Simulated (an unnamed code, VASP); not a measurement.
## Cs2H3: VASP beside the unnamed code

The input INCAR:

```
PREC     = Accurate       # precision mode
ENCUT    = 520            # plane-wave cutoff, eV
EDIFF    = 1E-7           # SCF threshold, eV
ISMEAR   = 0              # smearing method
SIGMA    = 0.1            # smearing width, eV
LREAL    = False          # projectors in reciprocal space
LASPH    = True           # aspherical terms in the spheres
NELM     = 80             # most SCF steps
ALGO     = Normal         # electronic algorithm
ISIF     = 2              # what is computed and relaxed
LWAVE    = False          # write WAVECAR
LCHARG   = False          # write CHGCAR
GGA      = PE             # functional
NBANDS   = 18             # bands
```

File KPOINTS:

```
Automatic mesh
0
Gamma
  3 3 4
```

Contents of POSCAR:

```
Cs2H3
1.0
    5.9520956300      0.0000000000      0.0000000000
   -2.9760478100      5.1546660200      0.0000000000
    0.0000000000      0.0000000000      4.2708841800
Cs H
2 3
Direct
    0.3333333300      0.6666666700      0.5000000000
    0.6666666700      0.3333333300      0.5000000000
    0.5709599200      0.0000000000      0.0000000000
    0.0000000000      0.5709599200      0.0000000000
    0.4290400800      0.4290400800      0.0000000000
```

Input for the unnamed code:

```yaml
crystal:
  lattice:
    - [5.95209563, 0.0, 0.0]
    - [-2.97604781, 5.15466602, 0.0]
    - [0.0, 0.0, 4.27088418]
  atoms:
    - { symbol: Cs, position: [0.33333333, 0.66666667, 0.5] }
    - { symbol: Cs, position: [0.66666667, 0.33333333, 0.5] }
    - { symbol: H, position: [0.57095992, 0.0, 0.0] }
    - { symbol: H, position: [0.0, 0.57095992, 0.0] }
    - { symbol: H, position: [0.42904008, 0.42904008, 0.0] }
basis:
  ecutwfc: 420
kpoints:
  mp_grid: { grid: [3, 3, 4] }
hamiltonian:
  xc: pbe
scf:
  occupations: { method: gaussian, width: 0.1 }
  lower_state_search: "off"
output:
  forces: true
  stress: true
  eigenvalues: true
```

Alike in both runs: task single point; functional PBE; k mesh 3 × 3 × 4; occupations gaussian, width 0.1 eV; no spin polarisation.

|  | VASP | unnamed code |
| --- | --- | --- |
| version | VASP 6.6.1 | unnamed code |
| potentials or method | VASP PAW PBE potentials, release 64 (Cs_sv, H) | scalar-relativistic, plane waves, PAW |
| plane-wave cutoff (eV) | 520 | 420 |
| valence electrons in the cell | 21 | 21 |

|  | VASP | unnamed code | unnamed code less VASP |
| --- | --- | --- | --- |
| gap on the k mesh at the Fermi level (eV) | none | none | - |
| pressure (GPa) | 3.6 | 3.4 | -0.11 |
| traceless stress, the component that is largest in VASP (GPa) | -3.72 | -3.73 | -0.009 |
| rms of the force components (eV/Å) | 0.022 | 0.020 | -0.0024 |

Atom by atom the forces differ by 0.002 eV/Å (rms over components). A gap of «none» marks a metal or a gap that the smearing closes.

The k mesh is coarse, so the values compare programs but aren't converged. Spin-orbit coupling is off throughout.

Cost of the runs:

- unnamed code: 1.6 s of wall time on 1 thread of an Intel Xeon Platinum 8488C (Sapphire Rapids), started by `dft run input.yaml --threads 1 --pin off --max-ram 2560MiB --backend cpu --events-out ev --progress --plain --runs-dir out`.

Each run was timed once on a shared host, so it is rough. A time includes anything else that the run computed. The unnamed code was a development build.
